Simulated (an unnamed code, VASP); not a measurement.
**FePt: VASP beside the unnamed code**

File INCAR:

```
ALGO = Normal
EDIFF = 1E-6
ENCUT = 520
GGA = PS
ISIF = 2
ISMEAR = 0
ISPIN = 2
KPAR = 4
LASPH = True
LCHARG = True
LMAXMIX = 4
LORBIT = 11
LREAL = False
LVHAR = True
LWAVE = False
MAGMOM = 3.17 3.17 3.17 0.41 0.41 0.41
NBANDS = 40
NELM = 150
PREC = Accurate
SIGMA = 0.15
```

Contents of KPOINTS:

```
k-points
0
Gamma
  22 22 6
```

POSCAR

```
FePt
1.0
   -2.6867994532      0.0000000000      0.0000000000
    0.0000000000     -2.6867994532      0.0000000000
    0.0000000000      0.0000000000     13.1518252874
Fe Pt
3 3
Direct
    0.5000000000      0.5000000000      0.0706466889
    0.5000000000      0.5000000000      0.3532899734
    0.5000000000      0.5000000000      0.6359332579
    1.0000000000      0.0000000000      0.2119683312
    1.0000000000      0.0000000000      0.4946116156
    1.0000000000      0.0000000000      0.7772549001
```

Input for the unnamed code:

```yaml
crystal:
  lattice:
    - [-2.6867994532, 0.0, 0.0]
    - [0.0, -2.6867994532, 0.0]
    - [0.0, 0.0, 13.1518252874]
  atoms:
    - { symbol: Fe, position: [0.5, 0.5, 0.0706466889], spin: 3.17 }
    - { symbol: Fe, position: [0.5, 0.5, 0.3532899734], spin: 3.17 }
    - { symbol: Fe, position: [0.5, 0.5, 0.6359332579], spin: 3.17 }
    - { symbol: Pt, position: [1.0, 0.0, 0.2119683312], spin: 0.41 }
    - { symbol: Pt, position: [1.0, 0.0, 0.4946116156], spin: 0.41 }
    - { symbol: Pt, position: [1.0, 0.0, 0.7772549001], spin: 0.41 }
basis:
  ecutwfc: 420
kpoints:
  mp_grid: { grid: [22, 22, 6] }
hamiltonian:
  xc: pbesol
scf:
  occupations: { method: gaussian, width: 0.15 }
output:
  forces: true
  stress: true
  eigenvalues: true
  populations: true
  write_density: true
  write_potential: true
  elf: true
  volumetric_format: npy
magnetization:
  spin_polarized: true
```

Alike in both runs: task single point; functional PBEsol; k mesh 22 × 22 × 6; occupations gaussian, width 0.15 eV; collinear spin.

|  | VASP | unnamed code |
| --- | --- | --- |
| version | VASP 6.6.1 | unnamed code |
| potentials or method | VASP PAW PBE potentials, release 64 (Fe, Pt) | scalar-relativistic, plane waves, PAW |
| plane-wave cutoff (eV) | 520 | 420 |
| valence electrons in the cell | 54 | 102 |

|  | VASP | unnamed code | unnamed code less VASP |
| --- | --- | --- | --- |
| gap on the k mesh at the Fermi level (eV) | none | none | - |
| pressure (GPa) | -5.2 | -5.0 | +0.21 |
| traceless stress, the component that is largest in VASP (GPa) | -0.72 | -0.79 | -0.063 |
| rms of the force components (eV/Å) | 0.206 | 0.209 | +0.0022 |
| net moment per atom (μB) | 1.64 | 1.65 | +0.003 |
| size of the moment on the site where the two differ most (μB) | 0.32 | 0.38 | +0.057 |

VASP's potentials were made for PBE, not for PBEsol. Site moments also hang on the region over which each program counts them. Atom by atom the forces differ by 0.005 eV/Å (rms over components). A gap of «none» marks a metal or a gap that the smearing closes. The functional is the same, so the differences come from potentials, cutoffs and numerics. VASP's potentials hold 54 valence electrons a cell and the unnamed code's 102, so a difference there can come from the potentials and not from the codes.

Neither program's run includes spin-orbit coupling.

How long it took:

- unnamed code: 112 s of wall time on 2 threads of an AMD EPYC 9R45 (Zen 5), started by `dft run input.yaml --threads 2 --pin off --max-ram 5120MiB --backend cpu --events-out ev --progress --plain --runs-dir out`.

Each time is that of a single run on a host shared with other jobs, which can slow it. A run may also have computed things that aren't shown. The unnamed code was a development build. These times show the scale of the cost.
